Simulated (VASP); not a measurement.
# Ta5C (P-6m2) in VASP: notebook

Ta5C is run at these levels: PBE; tasks: relaxation of cell and atoms.

All numbers are computed with VASP 6.6.1; they aren't measurements. Logs are shortened: lines on timing, memory, paths and dates and some standing lists are left out, and cuts for length are marked.

## (1) The cell of the first run

Symmetry: P-6m2, No. 187, hexagonal system. The conventional cell has a = 2.967 Å, b = 2.967 Å, c = 13.001 Å, α = 90.00°, β = 90.00°, γ = 120.00°. Ta (site symmetry 3m) has 3 C at 2.23 Å and 10 Ta at 2.86 to 3.08 Å within 3.1 Å. Within 4.0 Å of Ta (site symmetry 3m) lie 12 Ta at 2.97 to 3.08 Å and 1 C at 3.99 Å. Within 3.9 Å of Ta (site symmetry -6m2) lie 12 Ta at 2.97 to 3.04 Å. Within 3.0 Å of C (site symmetry -6m2) lie 6 Ta at 2.23 Å and 6 C at 2.97 Å.

The cell was generated, and may not be a known phase.

## (2) Relaxation of cell and atoms, PBE

Contents of INCAR:

```
SYSTEM = Ta5C
ALGO = Normal ; EDIFF = 1E-6
EDIFFG = -0.04 ; ENCUT = 600
GGA = PE ; IBRION = 2
ISIF = 3 ; ISMEAR = 0
LASPH = .TRUE. ; LCHARG = .FALSE.
LREAL = .FALSE. ; LWAVE = .FALSE.
NELM = 80 ; NSW = 90
PREC = Accurate ; SIGMA = 0.1
```

Contents of KPOINTS:

```
k-points
0
G
  6 6 2
  0 0 0
```

Contents of POSCAR:

```
Ta5C
1.0
    2.9672036604      0.0000000000      0.0000000000
   -1.4836018302      2.5696737481      0.0000000000
    0.0000000000      0.0000000000     13.0009225225
Ta C
5 1
Direct
    0.3333333333      0.6666666667      0.6099616277
    0.0000000000      0.0000000000      0.8068609327
    0.3333333333      0.6666666667      0.0000000000
    0.0000000000      0.0000000000      0.1931390673
    0.3333333333      0.6666666667      0.3900383723
    0.0000000000      0.0000000000      0.5000000000
```

Potentials or basis: VASP PAW PBE potentials, release 64 (Ta_pv, C).

Started as:

```console
> cat potpaw_PBE.64/Ta_pv/POTCAR potpaw_PBE.64/C/POTCAR > POTCAR
> mpirun -np 1 vasp_std > vasp.out
```

OUTCAR:

```text
SYSTEM = Ta5C
   EDIFF = 1E-6
   EDIFFG = -0.04
   ENCUT = 600
   GGA = PE
   IBRION = 2
   ISIF = 3
   ISMEAR = 0
   LASPH = .TRUE.
   LREAL = .FALSE.
   NELM = 80
   NSW = 90
   PREC = Accurate

 ion  position               nearest neighbor table
   1  0.333  0.667  0.610-   6 2.23   6 2.23   6 2.23   5 2.86   2 3.08   2 3.08   2 3.08
   2  0.000  0.000  0.807-   3 3.04   3 3.04   3 3.04   1 3.08   1 3.08   1 3.08
   3  0.333  0.667  0.000-   2 3.04   4 3.04   2 3.04   4 3.04   2 3.04   4 3.04
   4  0.000  0.000  0.193-   3 3.04   3 3.04   3 3.04   5 3.08   5 3.08   5 3.08
   5  0.333  0.667  0.390-   6 2.23   6 2.23   6 2.23   1 2.86   4 3.08   4 3.08   4 3.08
   6  0.000  0.000  0.500-   1 2.23   5 2.23   1 2.23   5 2.23   1 2.23   5 2.23

  LATTYP: Found a hexagonal cell.
 ALAT       =     2.9672036604
 C/A-ratio  =     4.3815403358

  Lattice vectors:

 A1 = (   2.9672036604,   0.0000000000,   0.0000000000)
 A2 = (  -1.4836018302,   2.5696737481,   0.0000000000)
 A3 = (   0.0000000000,   0.0000000000,  13.0009225225)

Analysis of symmetry for initial positions (statically):
=====================================================================
 Subroutine PRICEL returns:
 Original cell was already a primitive cell.

 Routine SETGRP: Setting up the symmetry group for a
 hexagonal supercell.

 Subroutine GETGRP returns: Found 12 space group operations
 (whereof 12 operations were pure point group operations)
 out of a pool of 24 trial point group operations.

The static configuration has the point symmetry D_3h.

Analysis of symmetry for dynamics (positions and initial velocities):
=====================================================================
 Subroutine PRICEL returns:
 Original cell was already a primitive cell.

 Routine SETGRP: Setting up the symmetry group for a
 hexagonal supercell.

 Subroutine GETGRP returns: Found 12 space group operations
 (whereof 12 operations were pure point group operations)
 out of a pool of 24 trial point group operations.

The dynamic configuration has the point symmetry D_3h.

 Subroutine INISYM returns: Found 12 space group operations
 (whereof 12 operations are pure point group operations),
 and found     1 'primitive' translations

----------------------------------------------------------------------------------------

[... 76 lines left out ...]
   ions per type =               5   1
   NGX,Y,Z   is equivalent  to a cutoff of  13.45, 13.45, 13.81 a.u.
   NGXF,Y,Z  is equivalent  to a cutoff of  26.89, 26.89, 27.62 a.u.
 SYSTEM =  Ta5C
   PREC   = accura    normal or accurate (medium, high low for compatibility)
   ISTART =      0    job   : 0-new  1-cont  2-samecut
   ICHARG =      2    charge: 1-file 2-atom 10-const
   ISPIN  =      1    spin polarized calculation?
   LNONCOLLINEAR =      F non collinear calculations
   LSORBIT =      F    spin-orbit coupling
   LASPH  =      T    aspherical Exc in radial PAW
   ENCUT  =  600.0 eV  44.10 Ry    6.64 a.u.   5.93  5.93 25.97*2*pi/ulx,y,z
   NELM   =     80;   NELMIN=  2; NELMDL= -5     # of ELM steps
   EDIFF  = 0.1E-05   stopping-criterion for ELM
   LREAL  =      F    real-space projection
   EDIFFG = -.4E-01   stopping-criterion for IOM
   NSW    =     90    number of steps for IOM
   IBRION =      2    ionic relax: 0-MD 1-quasi-New 2-CG
   NFREE  =      1    steps in history (QN), initial steepest desc. (CG)
   ISIF   =      3    stress and relaxation
   ISYM   =      2    0-nonsym 1-usesym 2-fastsym
   POTIM  = 0.5000    time-step for ionic-motion
   TEBEG  =    0.0;   TEEND  =   0.0 temperature during run
   PSTRESS=    0.0 pullay stress
   NELECT =      59.0000    total number of electrons
   NUPDOWN=      -1.0000    fix difference up-down
   EMIN   =  10.00;   EMAX   =-10.00  energy-range for DOS
   EFERMI =   0.00;   METHOD = LEGACY
   ISMEAR =     0;   SIGMA  =   0.10  broadening in eV -4-tet -1-fermi 0-gaus
   EFERMI_NEDOS =   21; number of points for ismear=-14 and -15
   IALGO  =     38    algorithm
   IMIX   =      4    mixing-type and parameters
     AMIX     =   0.40;   BMIX     =  1.00
     AMIX_MAG =   1.60;   BMIX_MAG =  1.00
  volume/ion in A,a.u.               =      16.52       111.49
  Fermi-wavevector in a.u.,A,eV,Ry     =   1.377079  2.602303 25.801378  1.896348
  Thomas-Fermi vector in A             =   2.502266
   LORBIT       =      0    0 simple, 1 ext, 2 COOP (PROOUT), +10 PAW based schemes
   GGA     = PE    functional components
   LHFCALC =     F    Hartree Fock is set to
   AEXX    =    0.0000 exact exchange contribution
   IVDW    =     0    specifies the selected vdW correction
   LEPSILON=     F    determine dielectric tensor
   LRPA    =     F    only Hartree local field effects (RPA)
 conjugate gradient relaxation of ions
 non-spin polarized calculation
 Gauss-broadening in eV      SIGMA  =   0.10
  energy-cutoff  :      600.00
  volume of cell :       99.13
 maximum number of plane-waves:      3336
 NGX is ok and might be reduce to    24

--------------------------------------- Ionic step        1  -------------------------------------------

 number of electron      59.0000000 magnetization

 Free energy of the ion-electron system (eV)
  ---------------------------------------------------
  ext. energy  EPLUGINS =         0.00000000
  ---------------------------------------------------
  free energy    TOTEN  =       -67.56130458 eV

  energy without entropy =      -67.52225990  energy(sigma->0) =      -67.54178224

------------------------ aborting loop because EDIFF is reached ----------------------------------------

  FORCE on cell =-STRESS in cart. coord.  units (eV):
  Direction    XX          YY          ZZ          XY          YZ          ZX
  --------------------------------------------------------------------------------------
  -------------------------------------------------------------------------------------
  Total       -0.3606207     -0.3606207      0.5873305     -0.0000000      0.0000000      0.0000000
  in kB       -5.8285658     -5.8285658      9.4927845     -0.0000000      0.0000000      0.0000000
  external PRESSURE =      -0.7214490 kB  Pullay stress =       0.0000000 kB
[... 147 lines left out ...]
--------------------------------------- Ionic step        5  -------------------------------------------

 number of electron      59.0000004 magnetization

 Free energy of the ion-electron system (eV)
  ---------------------------------------------------
  ext. energy  EPLUGINS =         0.00000000
  ---------------------------------------------------
  free energy    TOTEN  =       -67.56439934 eV

  energy without entropy =      -67.52420372  energy(sigma->0) =      -67.54430153

 E-fermi :   5.7001     XC(G=0): -12.4855

 val. band max:        5.6972906997   @ k =   0.3333   0.1667   0.0000
 cond. band min:       5.7703543019   @ k =   0.1667   0.1667   0.5000
 fundamental gap:      0.0730636022
 Fermi energy:         5.7000839882

 k-point     1 :       0.0000    0.0000    0.0000
  band No.  band energies     occupation
      1     -28.7965      2.00000
      2     -28.6488      2.00000
      3     -28.2609      2.00000
      4     -28.2464      2.00000
      5     -28.0466      2.00000
      6     -28.0466      2.00000
[... 554 lines left out ...]
  FREE ENERGIE OF THE ION-ELECTRON SYSTEM (eV)
  ---------------------------------------------------
  free  energy   TOTEN  =       -67.5643993427 eV

  energy  without entropy=      -67.5242037182  energy(sigma->0) =      -67.54430153

 reached required accuracy - stopping structural energy minimisation
```

CONTCAR:

```text
Ta5C
   1.00000000000000
     2.9606209035767490    0.0000000000000000    0.0000000000000000
    -1.4803104517883745    2.5639729134641867   -0.0000000000000000
     0.0000000000000000    0.0000000000000000   13.0318656244064766
  Ta              C
     5     1
Direct
     0.3333333332999970    0.6666666667000030    0.6104224425268131
     0.0000000000000000    0.0000000000000000    0.8066130467168229
     0.3333333332999970    0.6666666667000030    0.0000000000000000
     0.0000000000000000    0.0000000000000000    0.1933869532831771
     0.3333333332999970    0.6666666667000030    0.3895775574731869
     0.0000000000000000    0.0000000000000000    0.5000000000000000

  0.00000000E+00  0.00000000E+00  0.00000000E+00
  0.00000000E+00  0.00000000E+00  0.00000000E+00
  0.00000000E+00  0.00000000E+00  0.00000000E+00
  0.00000000E+00  0.00000000E+00  0.00000000E+00
  0.00000000E+00  0.00000000E+00  0.00000000E+00
  0.00000000E+00  0.00000000E+00  0.00000000E+00
```

Wall time 5.3 min (1 thread of Intel Xeon Platinum 8488C (Sapphire Rapids), shared host); peak memory 0.27 GiB.

Results:

```yaml
Free_energy: -67.5644 eV
Relaxed_volume: 16.49 Å³/atom
Relaxed_cell: a = 2.961 Å, b = 2.961 Å, c = 13.032 Å, α = 90.00°, β = 90.00°, γ = 120.00°
Space_group_after_relaxing_to_0.1_Å: P-6m2 (No. 187)
Energy_gained_by_relaxing: 0.5 meV/atom
Ionic_steps: 5
Pressure_after_relaxing: 0.1 GPa
Largest_force_after_relaxing: 0.035 eV/Å
Band_gap_on_the_k_mesh: zero (an odd number of electrons rules out a gap without spin polarisation)
```

Forces on the atoms (eV/Å):
```
Ta   0.000  0.000 -0.012
Ta   0.000  0.000 -0.035
Ta   0.000  0.000  0.000
Ta   0.000  0.000  0.035
Ta   0.000  0.000  0.012
C    0.000  0.000  0.000
```

The path:
```tsv
step	energy change (eV)	largest force (eV/Å)	pressure (GPa)	volume (Å³)
1	0.0000	0.2240	-0.07	99.13
2	-0.0013	0.2056	-0.30	99.02
3	-0.0029	0.0434	-0.21	99.07
4	-0.0029	0.0253	0.42	98.77
5	-0.0031	0.0351	0.13	98.92
```

Final structure:
```
Ta C
1.0
     2.96062    0.00000    0.00000
    -1.48031    2.56397    0.00000
     0.00000    0.00000   13.03187
Ta C
5 1
Direct
  0.33333 0.66667 0.61042
  0.00000 0.00000 0.80661
  0.33333 0.66667 0.00000
  0.00000 0.00000 0.19339
  0.33333 0.66667 0.38958
  0.00000 0.00000 0.50000
```

Levels at points of the mesh, in eV from the Fermi level:
```csv
k point,band 26,band 27,band 28,band 29,band 30,band 31,band 32,band 33
"(0.00, 0.00, 0.00)",-0.32,-0.26,0.50,0.50,0.55,0.55,0.92,0.92
"(0.50, 0.00, 0.00)",-1.90,-1.02,-0.86,0.51,0.86,1.05,1.19,1.31
"(0.00, 0.00, 0.50)",-0.40,-0.37,0.51,0.51,0.67,0.67,0.70,0.70
"(0.50, 0.00, 0.50)",-1.78,-1.19,-0.17,0.40,0.77,0.96,1.00,1.48
```

Caveat: the k points lie up to 0.41 Å⁻¹ apart in the final cell, too coarse for converged energies and pressures of a metal; spin-orbit coupling is left out, which moves the levels of the heavy elements.

## (3) Relaxation of cell and atoms, PBE

This run uses another cell than the first one, of 16.49 Å³/atom.

Contents of INCAR:

```
PREC = Accurate
ENCUT = 600
EDIFF = 1E-6
ISMEAR = 0
SIGMA = 0.1
LREAL = F
LASPH = T
NELM = 80
ALGO = Normal
ISIF = 3
LWAVE = F
LCHARG = F
GGA = PE
IBRION = 2
NSW = 100
EDIFFG = -0.01
```

Contents of KPOINTS:

```
regular mesh
0
Gamma
  12 12 4
```

Contents of POSCAR:

```
Ta5C
1.0
    2.9602909399      0.0000000000      0.0000000000
   -1.4801454699      2.5636871565      0.0000000000
    0.0000000000      0.0000000000     13.0351339473
Ta C
5 1
Direct
    0.3333333333      0.6666666667      0.6102648666
    0.0000000000      0.0000000000      0.8063266003
    0.3333333333      0.6666666667      0.0000000000
    0.0000000000      0.0000000000      0.1936733997
    0.3333333333      0.6666666667      0.3897351334
    0.0000000000      0.0000000000      0.5000000000
```

Potentials or basis: VASP PAW PBE potentials, release 64 (Ta_pv, C).

Started as:

```console
> cat potpaw_PBE.64/Ta_pv/POTCAR potpaw_PBE.64/C/POTCAR > POTCAR
> mpirun -np 1 vasp_std > vasp.out
```

OUTCAR:

```text
PREC = Accurate
   ENCUT = 600
   EDIFF = 1E-6
   ISMEAR = 0
   LREAL = F
   LASPH = T
   NELM = 80
   ISIF = 3
   GGA = PE
   IBRION = 2
   NSW = 100
   EDIFFG = -0.01

 ion  position               nearest neighbor table
   1  0.333  0.667  0.610-   6 2.23   6 2.23   6 2.23   5 2.87   2 3.07   2 3.07   2 3.07
   2  0.000  0.000  0.806-   3 3.05   3 3.05   3 3.05   1 3.07   1 3.07   1 3.07
   3  0.333  0.667  0.000-   2 3.05   4 3.05   2 3.05   4 3.05   2 3.05   4 3.05
   4  0.000  0.000  0.194-   3 3.05   3 3.05   3 3.05   5 3.07   5 3.07   5 3.07
   5  0.333  0.667  0.390-   6 2.23   6 2.23   6 2.23   1 2.87   4 3.07   4 3.07   4 3.07
   6  0.000  0.000  0.500-   1 2.23   5 2.23   1 2.23   5 2.23   1 2.23   5 2.23

  LATTYP: Found a hexagonal cell.
 ALAT       =     2.9602909399
 C/A-ratio  =     4.4033286633

[... 398 lines left out ...]
  free energy    TOTEN  =       -67.64910689 eV

  energy without entropy =      -67.61708425  energy(sigma->0) =      -67.63309557

 E-fermi :   5.6996     XC(G=0): -12.4817

 val. band max:        5.6939909370   @ k =   0.2500   0.1667   0.5000
 cond. band min:       5.7026330155   @ k =   0.0833   0.0833   0.0000
 fundamental gap:      0.0086420785
 Fermi energy:         5.6995790240

 k-point     1 :       0.0000    0.0000    0.0000
  band No.  band energies     occupation
      1     -28.8120      2.00000
      2     -28.6385      2.00000
      3     -28.2730      2.00000
      4     -28.2604      2.00000
      5     -28.0815      2.00000
      6     -28.0815      2.00000
[... 901 lines left out ...]
     34       7.8130      0.00000
     35       8.7669      0.00000

 [... further k-points ...]

------------------------ aborting loop because EDIFF is reached ----------------------------------------

  FORCE on cell =-STRESS in cart. coord.  units (eV):
  Direction    XX          YY          ZZ          XY          YZ          ZX
  --------------------------------------------------------------------------------------
  -------------------------------------------------------------------------------------
  Total       -0.0102935     -0.0102935     -0.0062847     -0.0000000      0.0000000     -0.0000000
  in kB       -0.1666638     -0.1666638     -0.1017569     -0.0000000      0.0000000     -0.0000000
  external PRESSURE =      -0.1450281 kB  Pullay stress =       0.0000000 kB
[... 21 lines left out ...]
  FREE ENERGIE OF THE ION-ELECTRON SYSTEM (eV)
  ---------------------------------------------------
  free  energy   TOTEN  =       -67.6491068927 eV

  energy  without entropy=      -67.6170842451  energy(sigma->0) =      -67.63309557

 reached required accuracy - stopping structural energy minimisation
```

OSZICAR:

```text
N       E                     dE             d eps       ncg     rms          rms(c)
DAV:   1     0.619378850673E+03    0.61938E+03   -0.35577E+04  3990   0.193E+03
DAV:   2    -0.415322799014E+02   -0.66091E+03   -0.65131E+03  4411   0.539E+02
DAV:   3    -0.725491588657E+02   -0.31017E+02   -0.29893E+02  5127   0.979E+01
[... 97 lines left out ...]
       N       E                     dE             d eps       ncg     rms          rms(c)
DAV:   1    -0.676491020199E+02   -0.22413E-05   -0.10273E-03  3990   0.204E-01    0.893E-03
DAV:   2    -0.676491083245E+02   -0.63046E-05   -0.78434E-05  4134   0.565E-02    0.613E-03
DAV:   3    -0.676491069810E+02    0.13435E-05   -0.20996E-05  3966   0.237E-02    0.441E-03
DAV:   4    -0.676491068927E+02    0.88382E-07   -0.16806E-06  2364   0.717E-03
  12 F= -.67649107E+02 E0= -.67633096E+02  d E =-.693902E-04
```

Run time: 29 min. Hardware: 1 thread of Intel Xeon Platinum 8488C (Sapphire Rapids), shared host; peak memory 0.37 GiB.

Results:

```
Free energy                           : -67.6491 eV
Relaxed volume                        : 16.49 Å³/atom
Relaxed cell                          : a = 2.951 Å, b = 2.951 Å, c = 13.117 Å, α = 90.00°, β = 90.00°, γ = 120.00°
Space group after relaxing (to 0.1 Å) : P-6m2 (No. 187)
Energy gained by relaxing             : 0.7 meV/atom
Ionic steps                           : 12
Pressure after relaxing               : 0.0 GPa
Largest force after relaxing          : 0.008 eV/Å
Band gap on the k mesh                : zero (an odd number of electrons rules out a gap without spin polarisation)
```

Forces on the atoms (eV/Å):
```
Ta   0.000  0.000  0.002
Ta   0.000  0.000 -0.008
Ta   0.000  0.000  0.000
Ta   0.000  0.000  0.008
Ta   0.000  0.000 -0.002
C    0.000  0.000  0.000
```

The path:
```tsv
step	energy change (eV)	largest force (eV/Å)	pressure (GPa)	volume (Å³)
1	0.0000	0.0199	-0.02	98.93
2	-0.0033	0.1414	-0.05	98.89
3	-0.0038	0.1072	-0.03	98.90
4	-0.0042	0.0335	0.21	98.85
5	-0.0042	0.0306	0.16	98.86
6	-0.0043	0.0202	-0.25	99.07
7	-0.0043	0.0253	-0.09	98.97
8	-0.0043	0.0261	-0.03	98.96
9	-0.0043	0.0250	-0.01	98.96
10	-0.0043	0.0249	-0.05	98.97
11	-0.0044	0.0111	-0.02	98.96
12	-0.0044	0.0082	-0.01	98.95
```

Final structure:
```
Ta C
1.0
     2.95149    0.00000    0.00000
    -1.47574    2.55606    0.00000
     0.00000    0.00000   13.11654
Ta C
5 1
Direct
  0.33333 0.66667 0.60983
  0.00000 0.00000 0.80610
  0.33333 0.66667 0.00000
  0.00000 0.00000 0.19390
  0.33333 0.66667 0.39017
  0.00000 0.00000 0.50000
```

Levels at points of the mesh, in eV from the Fermi level:
```
           k point  band 27  band 28  band 29  band 30  band 31  band 32  band 33  band 34
(0.00, 0.00, 0.00)    -0.37     0.50     0.50     0.59     0.59     0.95     0.95     1.00
(0.50, 0.00, 0.00)    -1.05    -0.84     0.45     0.92     1.04     1.19     1.29     2.32
(0.00, 0.00, 0.50)    -0.49     0.50     0.50     0.70     0.70     0.73     0.73     1.12
(0.50, 0.00, 0.50)    -1.22    -0.15     0.37     0.71     0.95     1.06     1.49     1.80
```

Caveat: spin-orbit coupling is left out, which moves the levels of the heavy elements.

The gap in the log of VASP goes by the Fermi energy; the results here count the filled bands.